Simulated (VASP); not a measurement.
# Ho4Ti (I4/mmm) in VASP: a series of runs

Runs on Ho4Ti. Level: PBE. Tasks: single point.

Program: VASP 6.6.1. These are calculated values, not measurements. Logs are shortened: lines on timing, memory, paths and dates and some standing lists are left out, and cuts for length are marked.

### 1 The cell of the first run

The structure is tetragonal, space group I4/mmm (No. 139). The conventional cell has a = 8.693 Å, b = 8.693 Å, c = 3.836 Å, α = 90.00°, β = 90.00°, γ = 90.00°. Within 4.0 Å of Ho (site symmetry m2m) lie 2 Ti at 3.08 Å and 9 Ho at 3.35 to 3.88 Å. Ti (site symmetry 4/mmm) has 8 Ho at 3.08 Å and 2 Ti at 3.84 Å within 4.0 Å.

The cell was built from a structure type or drawn by symmetry, and may not be a known phase.

### 2 Single point, PBE

File INCAR:

```
PREC     = Accurate       # precision mode
ENCUT    = 500            # plane-wave cutoff, eV
EDIFF    = 1E-6           # SCF threshold, eV
ISMEAR   = 0              # smearing method
SIGMA    = 0.2            # smearing width, eV
LREAL    = False          # projectors in reciprocal space
LASPH    = True           # aspherical terms in the spheres
NELM     = 200            # most SCF steps
ALGO     = Normal         # electronic algorithm
ISIF     = 2              # what is computed and relaxed
LWAVE    = False          # write WAVECAR
LCHARG   = False          # write CHGCAR
GGA      = PE             # functional
NBANDS   = 32             # bands
GGA_COMPAT= False        
LMAXMIX  = 6              # l up to which the mixer works
```

File KPOINTS:

```
regular mesh
0
Gamma
  4 4 4
```

File POSCAR:

```
Ho4Ti
1.0
   -4.3464913535      4.3464913535      1.9180166817
    4.3464913535     -4.3464913535      1.9180166817
    4.3464913535      4.3464913535     -1.9180166817
Ho Ti
4 1
Direct
    0.5000000000      0.7766853650      0.2766853650
    0.5000000000      0.2233146350      0.7233146350
    0.7766853650      0.5000000000      0.2766853650
    0.2233146350      0.5000000000      0.7233146350
    0.0000000000      0.0000000000      0.0000000000
```

Potentials or basis: VASP PAW PBE potentials, release 64 (Ho_3, Ti_sv), 4f in core.

Launch:

```
> cat potpaw_PBE.64/Ho_3/POTCAR potpaw_PBE.64/Ti_sv/POTCAR > POTCAR
> mpirun -np 1 vasp_std > vasp.out
```

OUTCAR:

```text
PREC = Accurate
   ENCUT = 500
   EDIFF = 1E-6
   ISMEAR = 0
   LREAL = False
   LASPH = True
   NELM = 200
   ISIF = 2
   GGA = PE

 ion  position               nearest neighbor table
   1  0.500  0.777  0.277-   5 3.08   5 3.08   4 3.35   4 3.35   3 3.35   3 3.35   3 3.40   4 3.40

   2  0.500  0.223  0.723-   5 3.08   5 3.08   3 3.35   4 3.35   4 3.35   3 3.35   4 3.40   3 3.40

   3  0.777  0.500  0.277-   5 3.08   5 3.08   2 3.35   2 3.35   1 3.35   1 3.35   1 3.40   2 3.40

   4  0.223  0.500  0.723-   5 3.08   5 3.08   1 3.35   2 3.35   2 3.35   1 3.35   2 3.40   1 3.40

   5  0.000  0.000  0.000-   3 3.08   1 3.08   2 3.08   4 3.08   3 3.08   1 3.08   2 3.08   4 3.08

  LATTYP: Found a body centered tetragonal cell.
 ALAT       =     8.6929827070
 C/A-ratio  =     0.4412793045

  Lattice vectors:

 A1 = (  -4.3464913535,   4.3464913535,   1.9180166817)
 A2 = (   4.3464913535,  -4.3464913535,   1.9180166817)
 A3 = (   4.3464913535,   4.3464913535,  -1.9180166817)

Analysis of symmetry for initial positions (statically):
=====================================================================
 Subroutine PRICEL returns:
 Original cell was already a primitive cell.

 Routine SETGRP: Setting up the symmetry group for a
 body centered tetragonal supercell.

 Subroutine GETGRP returns: Found 16 space group operations
 (whereof 16 operations were pure point group operations)
 out of a pool of 16 trial point group operations.

The static configuration has the point symmetry D_4h.

Analysis of symmetry for dynamics (positions and initial velocities):
=====================================================================
 Subroutine PRICEL returns:
 Original cell was already a primitive cell.

 Routine SETGRP: Setting up the symmetry group for a
 body centered tetragonal supercell.

 Subroutine GETGRP returns: Found 16 space group operations
 (whereof 16 operations were pure point group operations)
 out of a pool of 16 trial point group operations.

The dynamic configuration has the point symmetry D_4h.

 Subroutine INISYM returns: Found 16 space group operations
 (whereof 16 operations are pure point group operations),
 and found     1 'primitive' translations

----------------------------------------------------------------------------------------

                                     Primitive cell

  volume of cell :     144.9406

  direct lattice vectors                    reciprocal lattice vectors
    -4.346491354  4.346491354  1.918016682     0.000000000  0.115035315  0.260685950
     4.346491354 -4.346491354  1.918016682     0.115035315  0.000000000  0.260685950
     4.346491354  4.346491354 -1.918016682     0.115035315  0.115035315  0.000000000

  length of vectors
     6.439158498  6.439158498  6.439158498     0.284939095  0.284939095  0.162684502

  position of ions in fractional coordinates (direct lattice)
     0.500000000  0.776685365  0.276685365
     0.500000000  0.223314635  0.723314635
     0.776685365  0.500000000  0.276685365
     0.223314635  0.500000000  0.723314635
     0.000000000  0.000000000  0.000000000

  ion indices of the primitive-cell ions
   primitive index   ion index
                 1           1
                 2           2
                 3           3
                 4           4
                 5           5

----------------------------------------------------------------------------------------

 KPOINTS: regular mesh

Automatic generation of k-mesh.
 Grid dimensions read from file:
 generate k-points for:    4    4    4

 Generating k-lattice:

  Cartesian coordinates                     Fractional coordinates (reciprocal lattice)
     0.000000000  0.028758829  0.065171487     0.250000000  0.000000000  0.000000000
     0.028758829  0.000000000  0.065171487     0.000000000  0.250000000  0.000000000
     0.028758829  0.028758829  0.000000000     0.000000000  0.000000000  0.250000000

  Length of vectors
     0.071234774  0.071234774  0.040671125

  Shift w.r.t. Gamma in fractional coordinates (k-lattice)
     0.000000000  0.000000000  0.000000000

 Subroutine IBZKPT returns following result:
 ===========================================

 Found     13 irreducible k-points:

 Following reciprocal coordinates:
            Coordinates               Weight
  0.000000  0.000000  0.000000      1.000000
  0.250000 -0.000000  0.000000      8.000000
  0.500000 -0.000000  0.000000      4.000000
  0.250000  0.250000  0.000000      8.000000
  0.500000  0.250000  0.000000     16.000000
 -0.250000  0.250000  0.000000      4.000000
  0.500000  0.500000  0.000000      2.000000
  0.250000  0.250000  0.250000      2.000000
 -0.250000  0.250000  0.250000      4.000000
  0.500000  0.500000  0.250000      4.000000
 -0.250000  0.500000  0.250000      8.000000
 -0.250000 -0.250000  0.250000      2.000000
  0.500000  0.500000  0.500000      1.000000
   k-points           NKPTS =     13   k-points in BZ     NKDIM =     13   number of bands    NBANDS=     32
   number of dos      NEDOS =    301   number of ions     NIONS =      5
   total plane-waves  NPLWV = 110592
   dimension x,y,z NGX =    48 NGY =   48 NGZ =   48
   dimension x,y,z NGXF=    96 NGYF=   96 NGZF=   96
   ions per type =               4   1
   NGX,Y,Z   is equivalent  to a cutoff of  12.39, 12.39, 12.39 a.u.
   NGXF,Y,Z  is equivalent  to a cutoff of  24.79, 24.79, 24.79 a.u.
 SYSTEM =  unknown system
   PREC   = accura    normal or accurate (medium, high low for compatibility)
   ISTART =      0    job   : 0-new  1-cont  2-samecut
   ICHARG =      2    charge: 1-file 2-atom 10-const
   ISPIN  =      1    spin polarized calculation?
   LNONCOLLINEAR =      F non collinear calculations
   LSORBIT =      F    spin-orbit coupling
   LASPH  =      T    aspherical Exc in radial PAW
   ENCUT  =  500.0 eV  36.75 Ry    6.06 a.u.  11.74 11.74 11.74*2*pi/ulx,y,z
   NELM   =    200;   NELMIN=  2; NELMDL= -5     # of ELM steps
   EDIFF  = 0.1E-05   stopping-criterion for ELM
   LREAL  =      F    real-space projection
   EDIFFG = 0.1E-04   stopping-criterion for IOM
   NSW    =      0    number of steps for IOM
   IBRION =     -1    ionic relax: 0-MD 1-quasi-New 2-CG
   NFREE  =      0    steps in history (QN), initial steepest desc. (CG)
   ISIF   =      2    stress and relaxation
   ISYM   =      2    0-nonsym 1-usesym 2-fastsym
   POTIM  = 0.5000    time-step for ionic-motion
   TEBEG  =    0.0;   TEEND  =   0.0 temperature during run
   PSTRESS=    0.0 pullay stress
   NELECT =      48.0000    total number of electrons
   NUPDOWN=      -1.0000    fix difference up-down
   EMIN   =  10.00;   EMAX   =-10.00  energy-range for DOS
   EFERMI =   0.00;   METHOD = LEGACY
   ISMEAR =     0;   SIGMA  =   0.20  broadening in eV -4-tet -1-fermi 0-gaus
   EFERMI_NEDOS =   21; number of points for ismear=-14 and -15
   IALGO  =     38    algorithm
   IMIX   =      4    mixing-type and parameters
     AMIX     =   0.40;   BMIX     =  1.00
     AMIX_MAG =   1.60;   BMIX_MAG =  1.00
  volume/ion in A,a.u.               =      28.99       195.62
  Fermi-wavevector in a.u.,A,eV,Ry     =   1.132640  2.140379 17.454553  1.282873
  Thomas-Fermi vector in A             =   2.269341
   LORBIT       =      0    0 simple, 1 ext, 2 COOP (PROOUT), +10 PAW based schemes
   GGA     = PE    functional components
   LHFCALC =     F    Hartree Fock is set to
   AEXX    =    0.0000 exact exchange contribution
   IVDW    =     0    specifies the selected vdW correction
   LEPSILON=     F    determine dielectric tensor
   LRPA    =     F    only Hartree local field effects (RPA)
 non-spin polarized calculation
 Gauss-broadening in eV      SIGMA  =   0.20
  energy-cutoff  :      500.00
  volume of cell :      144.94
 maximum number of plane-waves:      3694
 NGX is ok and might be reduce to    48
   NGX = 23   NGY = 23   NGZ = 23

 number of electron      48.0000008 magnetization

 Free energy of the ion-electron system (eV)
  ---------------------------------------------------
  ext. energy  EPLUGINS =         0.00000000
  ---------------------------------------------------
  free energy    TOTEN  =       -24.22601813 eV

  energy without entropy =      -24.00522315  energy(sigma->0) =      -24.11562064

 E-fermi :   3.3972     XC(G=0):  -9.9509

 val. band max:        3.3711770085   @ k =   0.5000   0.5000   0.2500
 cond. band min:       3.3998710146   @ k =   0.2500  -0.0000   0.0000
 fundamental gap:      0.0286940061
 Fermi energy:         3.3971830972

 k-point     1 :       0.0000    0.0000    0.0000
  band No.  band energies     occupation
      1     -53.3887      2.00000
      2     -29.6685      2.00000
      3     -29.6685      2.00000
      4     -29.6339      2.00000
      5     -20.8890      2.00000
      6     -20.8478      2.00000
[... 24 lines left out ...]
     31       5.1792      0.00000
     32       6.0428      0.00000

 k-point     2 :       0.2500   -0.0000    0.0000
  band No.  band energies     occupation
      1     -53.3881      2.00000
      2     -29.6675      2.00000
      3     -29.6675      2.00000
      4     -29.6460      2.00000
      5     -20.8087      2.00000
      6     -20.7965      2.00000
[... 24 lines left out ...]
     31       5.0636      0.00000
     32       5.3502      0.00000

 k-point     3 :       0.5000   -0.0000    0.0000
  band No.  band energies     occupation
      1     -53.3876      2.00000
      2     -29.6666      2.00000
      3     -29.6666      2.00000
      4     -29.6579      2.00000
      5     -20.7729      2.00000
      6     -20.7693      2.00000
[... 24 lines left out ...]
     31       5.3050      0.00000
     32       5.3979      0.00000

 k-point     4 :       0.2500    0.2500    0.0000
  band No.  band energies     occupation
      1     -53.3876      2.00000
      2     -29.6666      2.00000
      3     -29.6666      2.00000
      4     -29.6579      2.00000
      5     -20.7942      2.00000
      6     -20.7596      2.00000
[... 269 lines left out ...]
     31       5.4181      0.00000
     32       5.4396      0.00000

 k-point    12 :      -0.2500   -0.2500    0.2500
  band No.  band energies     occupation
      1     -53.3876      2.00000
      2     -29.6666      2.00000
      3     -29.6666      2.00000
      4     -29.6579      2.00000
      5     -20.7871      2.00000
      6     -20.7495      2.00000
[... 24 lines left out ...]
     31       5.2617      0.00000
     32       5.3397      0.00000

 k-point    13 :       0.5000    0.5000    0.5000
  band No.  band energies     occupation
      1     -53.3887      2.00000
      2     -29.6685      2.00000
      3     -29.6685      2.00000
      4     -29.6339      2.00000
      5     -20.6237      2.00000
      6     -20.5911      2.00000
[... 24 lines left out ...]
     31       5.3044      0.00000
     32       5.4244      0.00000

------------------------ aborting loop because EDIFF is reached ----------------------------------------

  FORCE on cell =-STRESS in cart. coord.  units (eV):
  Direction    XX          YY          ZZ          XY          YZ          ZX
  --------------------------------------------------------------------------------------
  -------------------------------------------------------------------------------------
  Total        0.6553586      0.6553586      0.1171947      0.0000000      0.0000000     -0.0000000
  in kB        7.2443528      7.2443528      1.2954738      0.0000000      0.0000000     -0.0000000
  external PRESSURE =       5.2613931 kB  Pullay stress =       0.0000000 kB

 VOLUME and BASIS-vectors are now :
 -----------------------------------------------------------------------------
  energy-cutoff  :      500.00
  volume of cell :      144.94
      direct lattice vectors                 reciprocal lattice vectors
    -4.346491354  4.346491354  1.918016682     0.000000000  0.115035315  0.260685950
     4.346491354 -4.346491354  1.918016682     0.115035315  0.000000000  0.260685950
     4.346491354  4.346491354 -1.918016682     0.115035315  0.115035315  0.000000000

 POSITION                                       TOTAL-FORCE (eV/Angst)
 -----------------------------------------------------------------------------------
      2.40522     -0.00000      1.91802         0.040884     -0.000000      0.000000
      1.94127      4.34649      0.00000        -0.040884     -0.000000     -0.000000
     -0.00000      2.40522      1.91802         0.000000      0.040884      0.000000
      4.34649      1.94127      0.00000         0.000000     -0.040884     -0.000000
      0.00000      0.00000      0.00000        -0.000000      0.000000      0.000000
 -----------------------------------------------------------------------------------
    total drift:                                0.000000      0.000000     -0.000000

  FREE ENERGIE OF THE ION-ELECTRON SYSTEM (eV)
  ---------------------------------------------------
  free  energy   TOTEN  =       -24.2260181335 eV

  energy  without entropy=      -24.0052231501  energy(sigma->0) =      -24.11562064
```

Wall time 62 s (1 thread of Intel Xeon 6975P-C (Granite Rapids), shared host); peak memory 0.34 GiB.

Results:

| Property | Result |
| --- | --- |
| Free energy | -24.2260 eV |
| Pressure | 0.5 GPa |
| Largest force | 0.041 eV/Å |
| Band gap on the k mesh | zero (bands 24 and 25 overlap by 0.39 eV) |

Forces in eV/Å, atoms in the order of the input:
```
Ho   0.041  0.000  0.000
Ho  -0.041  0.000  0.000
Ho   0.000  0.041  0.000
Ho   0.000 -0.041  0.000
Ti   0.000  0.000  0.000
```

Stress tensor (GPa, compression positive):
```
0.72 0.00 0.00
0.00 0.72 0.00
0.00 0.00 0.13
```

Caveat: the k points lie up to 0.45 Å⁻¹ apart; spin-orbit coupling is left out, which moves the levels of the heavy elements; the 4f electrons are frozen in the core, so they carry no moment and show no levels. Spin polarisation is off, so any magnetic state and its effect on volume and gap are missing.

(Continued in part 2 of 2.)
